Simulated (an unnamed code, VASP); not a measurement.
# LiOs: VASP beside the unnamed code

```xyz
2
Lattice="0.0000 2.2803 2.2803 2.2803 0.0000 2.2803 2.2803 2.2803 0.0000" Properties=species:S:1:pos:R:3 pbc="T T T"
Li    0.0000    0.0000    0.0000
Os    2.2803    2.2803    2.2803
```

Alike in both runs: task relaxation of cell and atoms; functional r2SCAN; k mesh 20 × 20 × 20; occupations gaussian, width 0.1 eV; no spin polarisation.

```csv
,VASP,unnamed code
version,VASP 6.6.1,unnamed code
potentials or method,"VASP PAW PBE potentials, release 64 (Li_sv, Os)","scalar-relativistic, plane waves, PAW"
plane-wave cutoff (eV),600,500
valence electrons in the cell,11,19
```

The unnamed code gave:

```
gap on the k mesh at the Fermi level, each at its own relaxed structure (eV)  : none
relaxed volume (Å³/atom)                                                      : 11.79
relaxed length of the cell vector where the two differ most in proportion (Å) : 3.219
```

Question: Which values does VASP return?

Answer: gap on the k mesh at the Fermi level, each at its own relaxed structure (eV): none; relaxed volume (Å³/atom): 11.97; relaxed length of the cell vector where the two differ most in proportion (Å): 3.235.

VASP's potentials were made for PBE, not for r2SCAN. A gap of «none» marks a metal or a gap that the smearing closes. VASP's potentials hold 11 valence electrons a cell and the unnamed code's 19, so a difference there can come from the potentials and not from the codes.

Neither program's run includes spin-orbit coupling. Noted on VASP's run: the cutoff is under 1.25 times that of the potentials, so the pressure is a little rough.

Cost of the runs:

|  | VASP | unnamed code |
| --- | --- | --- |
| wall time | not given | 31 s |
| run on | 1 core | 1 thread |
| processor | Intel Xeon 6975P-C (Granite Rapids) | Arm Neoverse V2 |
| launch command | `mpirun -np 1 vasp_std > vasp.out` | `dft run input.yaml --threads 1 --pin off --max-ram 2560MiB --backend cpu --events-out ev --progress --plain --runs-dir out` |

Each time is that of a single run on a host shared with other jobs, which can slow it. The unnamed code's time covers its whole relaxation, of 4 steps. The unnamed code was a development build.
